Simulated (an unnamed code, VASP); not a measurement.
# One calculation of TaPb, two programs

```
CELL_PARAMETERS angstrom
2.20723 1.27434 3.02609
-2.20723 1.27434 3.02609
0.00000 -2.54869 3.02609
ATOMIC_POSITIONS crystal
Ta 0.00000 0.00000 0.00000
Pb 0.50000 0.50000 0.50000
```

Alike in both runs: task relaxation of cell and atoms; functional PBE; k mesh 6 × 6 × 6; occupations gaussian, width 0.1 eV; no spin polarisation.

|  | VASP | unnamed code |
| --- | --- | --- |
| version | VASP 6.6.1 | unnamed code |
| potentials or method | VASP PAW PBE potentials, release 64 (Ta_pv, Pb_d), cutoff 600 eV | scalar-relativistic, plane waves, PAW |
| valence electrons in the cell | 25 | 27 |

|  | VASP | unnamed code | unnamed code less VASP |
| --- | --- | --- | --- |
| gap on the k mesh at the Fermi level, each at its own relaxed structure (eV) | none | none | - |
| relaxed volume (Å³/atom) | 21.18 | 21.15 | -0.027 |
| relaxed cell length with the largest relative difference (Å) | 3.486 | 3.484 | -0.0015 |

A gap of «none» marks a metal or a gap that the smearing closes. VASP's potentials hold 25 valence electrons a cell and the unnamed code's 27, so a difference there can come from the potentials and not from the codes.

Neither program's run includes spin-orbit coupling. Noted on VASP's run: the volume moved by over 15 %.

Time and hardware:

- unnamed code: 15 s of wall time on 1 thread of an Intel Xeon Platinum 8488C (Sapphire Rapids), started by `dft run input.yaml --threads 1 --pin off --max-ram 2560MiB --backend cpu --events-out ev --progress --plain --runs-dir out`.

Each time is that of a single run on a host shared with other jobs, which can slow it. The unnamed code's time covers its whole relaxation, of 12 steps. The unnamed code was a development build. These times show the scale of the cost.
